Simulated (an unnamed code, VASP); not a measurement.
One calculation of Ti14W, two programs

```
Ti W
1.0
     5.87871    0.00000    0.00000
    -2.93936    5.09112    0.00000
     0.00000    0.00000    9.29704
Ti W
14 1
Direct
  0.16947 0.33755 0.12398
  0.32641 0.17007 0.87498
  0.17220 0.83278 0.12654
  0.34317 0.63804 0.39026
  0.14897 0.82119 0.62215
  0.33606 0.67233 0.87184
  0.65593 0.33222 0.12487
  0.84222 0.16002 0.37826
  0.64194 0.36147 0.61797
  0.83312 0.18449 0.87284
  0.66556 0.84620 0.12580
  0.83711 0.65928 0.37237
  0.69259 0.86205 0.62692
  0.82914 0.67537 0.87713
  0.33580 0.11757 0.37359
```

Alike in both runs: task single point; functional LDA; k mesh 4 × 4 × 2; occupations methfessel-paxton of order 1, width 0.1 eV; no spin polarisation.

|  | VASP | unnamed code |
| --- | --- | --- |
| version | VASP 6.6.1 | unnamed code |
| potentials or method | VASP PAW LDA potentials, release 64 (Ti_sv, W_sv), cutoff 400 eV | plane-wave PAW DFT |
| valence electrons in the cell | 182 | 182 |

The unnamed code gave:

* rms of the force components (eV/Å): 0.064

Q: Which values does VASP return?

A: rms of the force components (eV/Å): 0.061.

The unnamed code warns that its potentials were made for another functional, while VASP's fit it. LDA's correlation is that of Perdew and Zunger in VASP and of Perdew and Wang (1992) in the unnamed code.

Neither program's run includes spin-orbit coupling.

Time and hardware:

- unnamed code: 14 s of wall time on 8 threads of an Arm Neoverse V1, started by `dft run input.yaml --threads 8 --pin off --max-ram 19783MiB --backend cpu --events-out ev --progress --plain --runs-dir out`.

Each time is that of a single run on a shared host, so it is rough. A time includes anything else that the run computed. The unnamed code was a development build.
